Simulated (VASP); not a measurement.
# AlN in VASP: notebook, part 2 of 2

VASP 6.6.1.

## (3) Single point, PBE+D3(BJ) (layers slid over each other)

The input, INCAR:

```
ALGO     = Normal         # electronic algorithm
DIPOL    = 0.5 0.5 0.365
EDIFF    = 1E-6           # SCF threshold, eV
ENCUT    = 520            # plane-wave cutoff, eV
GGA      = PE             # functional
GGA_COMPAT= F            
IDIPOL   = 3            
ISIF     = 2              # what is computed and relaxed
ISMEAR   = 0              # smearing method
IVDW     = 12             # dispersion correction
LASPH    = T              # aspherical terms in the spheres
LCHARG   = F              # write CHGCAR
LDIPOL   = T            
LREAL    = F              # projectors in reciprocal space
LWAVE    = F              # write WAVECAR
NBANDS   = 16             # bands
NELM     = 120            # most SCF steps
NELMDL   = -8           
PREC     = Accurate       # precision mode
SIGMA    = 0.05           # smearing width, eV
```

The input, KPOINTS:

```
k-points
0
Gamma
  9 9 1
```

The input, POSCAR:

```
AlN
1.0
    3.1210850460      0.0000000000      0.0000000000
   -1.5605425230      2.7029389372      0.0000000000
    0.0000000000      0.0000000000     17.5000000000
Al N
2 2
Direct
    0.3333333333      0.6666666667      0.2571428571
    0.8333333333      0.6666666667      0.4725714286
    0.6666666667      0.3333333333      0.2571428571
    1.1666666667      0.3333333333      0.4725714286
```

Potentials or basis: VASP PAW PBE potentials, release 64 (Al, N).

The run is started by

```sh
> cat potpaw_PBE.64/Al/POTCAR potpaw_PBE.64/N/POTCAR > POTCAR
> mpirun -np 1 vasp_std > vasp.out
```

OUTCAR:

```text
EDIFF = 1E-6
   ENCUT = 520
   GGA = PE
   ISIF = 2
   ISMEAR = 0
   IVDW = 12
   LASPH = T
   LREAL = F
   NELM = 120
   NELMDL = -8
   PREC = Accurate
 IVDW          = 12

 ion  position               nearest neighbor table
   1  0.333  0.667  0.257-   3 1.80   3 1.80   3 1.80
   2  0.833  0.667  0.473-   4 1.80   4 1.80   4 1.80
   3  0.667  0.333  0.257-   1 1.80   1 1.80   1 1.80
   4  0.167  0.333  0.473-   2 1.80   2 1.80   2 1.80

  LATTYP: Found a hexagonal cell.
 ALAT       =     3.1210850460
 C/A-ratio  =     5.6070243976

  Lattice vectors:

 A1 = (   3.1210850460,   0.0000000000,   0.0000000000)
 A2 = (  -1.5605425230,   2.7029389372,   0.0000000000)
 A3 = (   0.0000000000,   0.0000000000,  17.5000000000)

Analysis of symmetry for initial positions (statically):
=====================================================================
 Subroutine PRICEL returns:
 Original cell was already a primitive cell.

 Routine SETGRP: Setting up the symmetry group for a
 hexagonal supercell.

 Subroutine GETGRP returns: Found  4 space group operations
 (whereof  2 operations were pure point group operations)
 out of a pool of 24 trial point group operations.

The static configuration has the point symmetry C_1h.
 The point group associated with its full space group is C_2v.

Analysis of symmetry for dynamics (positions and initial velocities):
=====================================================================
 Subroutine PRICEL returns:
 Original cell was already a primitive cell.

 Routine SETGRP: Setting up the symmetry group for a
 hexagonal supercell.

 Subroutine GETGRP returns: Found  4 space group operations
 (whereof  2 operations were pure point group operations)
 out of a pool of 24 trial point group operations.

The dynamic configuration has the point symmetry C_1h.
 The point group associated with its full space group is C_2v.

 Subroutine INISYM returns: Found  4 space group operations
 (whereof  2 operations are pure point group operations),
 and found     1 'primitive' translations
[... 126 lines left out ...]
   IVDW    =    12    specifies the selected vdW correction
   LEPSILON=     F    determine dielectric tensor
   LRPA    =     F    only Hartree local field effects (RPA)
 non-spin polarized calculation
 Gauss-broadening in eV      SIGMA  =   0.05
  energy-cutoff  :      520.00
  volume of cell :      147.63
 maximum number of plane-waves:      4006
   NGX = 11   NGY = 11   NGZ = 65

 dipolmoment           0.000000      0.000000      0.000058 electrons x Angstroem

 number of electron      15.9999998 magnetization

 dipolmoment           0.000000      0.000000     -0.000001 electrons x Angstroem

 Free energy of the ion-electron system (eV)
  ---------------------------------------------------
  ext. energy  EPLUGINS =         0.00000000
  ---------------------------------------------------
  free energy    TOTEN  =       -27.77487766 eV

  energy without entropy =      -27.77487766  energy(sigma->0) =      -27.77487766

 E-fermi :  -1.8333     XC(G=0):  -4.2589

 val. band max:       -2.0576037146   @ k =   0.3333   0.3333   0.0000
 cond. band min:       0.4461318696   @ k =   0.0000   0.0000   0.0000
 fundamental gap:      2.5037355841
 Fermi energy:        -1.8333156913

 k-point     1 :       0.0000    0.0000    0.0000
  band No.  band energies     occupation
      1     -15.8515      2.00000
      2     -15.7626      2.00000
      3      -4.8824      2.00000
      4      -3.8981      2.00000
      5      -2.8260      2.00000
      6      -2.8230      2.00000
[... 433 lines left out ...]
      3      -6.4057      2.00000
      4      -6.3830      2.00000
      5      -4.9235      2.00000
      6      -4.8355      2.00000
[... 8 lines left out ...]
     15       7.3394      0.00000
     16       7.8231      0.00000

 [... further k-points ...]

------------------------ aborting loop because EDIFF is reached ----------------------------------------

 vacuum level on the upper side and lower side of the slab       (xc-potential included)        -0.181        -0.182

 Edisp (eV)   -0.51424

 E8    (eV) :    -0.2067

  FORCE on cell =-STRESS in cart. coord.  units (eV):
  Direction    XX          YY          ZZ          XY          YZ          ZX
  --------------------------------------------------------------------------------------
  -------------------------------------------------------------------------------------
  Total       0.09818    -0.19660    -0.55857     0.00000     0.00000     0.00000
  in kB       1.06554    -2.13366    -6.06185     0.00000     0.00000     0.00000
  external pressure =       -2.38 kB  Pullay stress =        0.00 kB

 VOLUME and BASIS-vectors are now :
 -----------------------------------------------------------------------------
  energy-cutoff  :      520.00
  volume of cell :      147.63
      direct lattice vectors                 reciprocal lattice vectors
     3.121085046  0.000000000  0.000000000     0.320401394  0.184983831  0.000000000
    -1.560542523  2.702938937  0.000000000     0.000000000  0.369967662  0.000000000
     0.000000000  0.000000000 17.500000000     0.000000000  0.000000000  0.057142857

 POSITION                                       TOTAL-FORCE (eV/Angst)
 -----------------------------------------------------------------------------------
     -0.00000      1.80196      4.50000         0.000000     -0.030996      0.162284
      1.56054      1.80196      8.27000         0.000000     -0.030996     -0.162284
      1.56054      0.90098      4.50000        -0.000000      0.030996     -0.022233
      0.00000      0.90098      8.27000        -0.000000      0.030996      0.022233
 -----------------------------------------------------------------------------------
    total drift:                               -0.000002     -0.000167     -0.000016

  FREE ENERGIE OF THE ION-ELECTRON SYSTEM (eV)
  ---------------------------------------------------
  free  energy   TOTEN  =       -28.2891128008 eV

  energy  without entropy=      -28.2891128008  energy(sigma->0) =      -28.28911280

 vacuum level on the upper side and lower side of the slab         3.084         3.084
```

OSZICAR:

```text
N       E                     dE             d eps       ncg     rms          rms(c)
DAV:   1     0.940935349333E+02    0.94094E+02   -0.56845E+03   800   0.749E+02
DAV:   2    -0.202870152861E+02   -0.11438E+03   -0.10315E+03  1240   0.172E+02
DAV:   3    -0.349572439036E+02   -0.14670E+02   -0.14520E+02   992   0.686E+01
DAV:   4    -0.352610384238E+02   -0.30379E+00   -0.30366E+00  1032   0.130E+01
[... 14 lines left out ...]
DAV:  19    -0.277747143319E+02   -0.33786E-03   -0.30395E-05   880   0.263E-02    0.103E-02
DAV:  20    -0.277748044644E+02   -0.90132E-04   -0.40485E-06   928   0.963E-03    0.256E-03
DAV:  21    -0.277748703248E+02   -0.65860E-04   -0.84742E-06   864   0.114E-02    0.310E-03
DAV:  22    -0.277748767050E+02   -0.63802E-05   -0.57981E-07   712   0.431E-03    0.281E-04
DAV:  23    -0.277748776632E+02   -0.95820E-06   -0.65444E-08   752   0.149E-03
   1 F= -.28289113E+02 E0= -.28289113E+02  d E =-.127884E-11
```

stdout:

```text
POSCAR found type information on POSCAR AlN
 POSCAR found :  2 types and       4 ions
 scaLAPACK will be used
 LDA part: xc-table for (Slater+PW92), standard interpolation
 POSCAR, INCAR and KPOINTS ok, starting setup
 FFT: planning ... GRIDC
 FFT: planning ... GRID_SOFT
 FFT: planning ... GRID
 WAVECAR not read
 entering main loop
```

Wall time 79 s (1 thread of Intel Xeon Platinum 8488C (Sapphire Rapids), shared host); peak memory 0.28 GiB.

Results:

```
Free energy                : -28.2891 eV
Largest force              : 0.165 eV/Å
Band gap on the k mesh     : 2.50 eV (least direct gap 3.25 eV)
Dispersion energy per atom : -0.129 eV
```

Forces on the atoms (eV/Å):
```
Al   0.000 -0.031  0.162
Al   0.000 -0.031 -0.162
N    0.000  0.031 -0.022
N    0.000  0.031  0.022
```

Caveat: the cell differs from its parent crystal (layers slid over each other).
